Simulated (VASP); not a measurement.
A run of VASP 6.6.1:

The input INCAR:

```
  PREC = Accurate
  ENCUT = 520
  EDIFF = 1E-7
  ISMEAR = -1
  SIGMA = 0.01
  LREAL = F
  LASPH = T
  NELM = 150
  ALGO = Normal
  ISIF = 2
  LWAVE = F
  LCHARG = F
  MAGMOM = 0 0 0 0 0 0
  LORBIT = 11
  LSORBIT = T
  GGA_COMPAT = F
  LORBMOM = T
  GGA = PS
  NBANDS = 30
```

KPOINTS

```
Automatic mesh
0
Gamma
  8 8 8
```

POSCAR

```
InP
1.0
    2.9709164155      2.9709164155      0.0000000000
   -2.9709164155      2.9709164155      0.0000000000
    0.0000000000      2.9709164155      2.9709164155
In P
1 1
Direct
    0.0000000000      0.0000000000      0.0000000000
    0.7500000000      0.2500000000      0.5000000000
```

Potentials or basis: VASP PAW PBE potentials, release 64 (In_d, P).

Launch:

```sh
$ cat potpaw_PBE.64/In_d/POTCAR potpaw_PBE.64/P/POTCAR > POTCAR
$ mpirun -np 1 vasp_ncl > vasp.out
```

Hardware: 1 thread of Intel(R) Xeon(R) Platinum 8259CL CPU @ 2.50GHz (Skylake/Cascade Lake) (shared host).

**Question.** How long does it take, and how much memory?

**Answer.** Wall time 2 min on 1 thread of Intel(R) Xeon(R) Platinum 8259CL CPU @ 2.50GHz (Skylake/Cascade Lake), on a shared host, peak memory 0.35 GiB. Counts: scf iterations 14, k points 43.
